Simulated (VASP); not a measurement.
Set up this calculation in VASP 6.6.1, as the native input.

* Task: single point
* Functional: LDA
* Potentials or basis: VASP PAW LDA potentials, release 64 (Ta_sv_GW, N)
* Cutoff: 700 eV
* k mesh: 9 × 9 × 8
* Occupations: gaussian, width 0.15 eV
* Spin: no spin polarisation
* Dipole correction: no
* Further INCAR settings: ALGO = Normal; EDIFF = 1e-06; NBANDS = 56

The structure of Ta2N lies in POSCAR:

```
Ta2N
1.0
    5.1945250684      0.0000000000      0.0000000000
   -2.5972625342      4.4985906699      0.0000000000
    0.0000000000      0.0000000000      4.9483045802
Ta N
6 3
Direct
    0.6310702833      0.6310702833      0.7526041962
    0.0000000000      0.3689297167      0.7526041962
    0.3689297167      0.0000000000      0.7526041962
    0.3689297167      0.3689297167      0.2473958038
    0.0000000000      0.6310702833      0.2473958038
    0.6310702833      0.0000000000      0.2473958038
    0.6666666667      0.3333333333      0.5000000000
    0.3333333333      0.6666666667      0.5000000000
    0.0000000000      0.0000000000      0.0000000000
```

This cell differs from its parent crystal: atoms shifted along a free coordinate, c/a of the conventional cell at fixed volume 0.9526.

These files were run (other wordings do the same):

INCAR

```
  PREC = Accurate
  ENCUT = 700
  EDIFF = 1E-6
  ISMEAR = 0
  SIGMA = 0.15
  LREAL = F
  LASPH = T
  NELM = 120
  ALGO = Normal
  ISIF = 2
  LWAVE = F
  LCHARG = T
  LELF = T
  LVHAR = T
  NBANDS = 56
  GGA_COMPAT = F
```

KPOINTS

```
Automatic mesh
0
Gamma
  9 9 8
```

Potentials or basis: VASP PAW LDA potentials, release 64 (Ta_sv_GW, N).

The run is started by

```console
$ cat potpaw_LDA.64/Ta_sv_GW/POTCAR potpaw_LDA.64/N/POTCAR > POTCAR
$ mpirun -np 1 vasp_std > vasp.out
```

Results of the run:

```json
{
  "Pressure": "10.4 GPa",
  "Largest force": "5.063 eV/Å",
  "Band gap on the k mesh": "zero (an odd number of electrons rules out a gap without spin polarisation)"
}
```

Caveat: the stress differs along the axes, from 7 to 12 GPa; spin-orbit coupling is left out, which moves the levels of the heavy elements; forces of over 1 eV/Å act on the atoms, so gaps and moduli don't describe the material at rest.

It took 15 min on 1 thread of Intel(R) Xeon(R) Platinum 8488C (Sapphire Rapids), with other jobs on the host, peak memory 0.68 GiB.
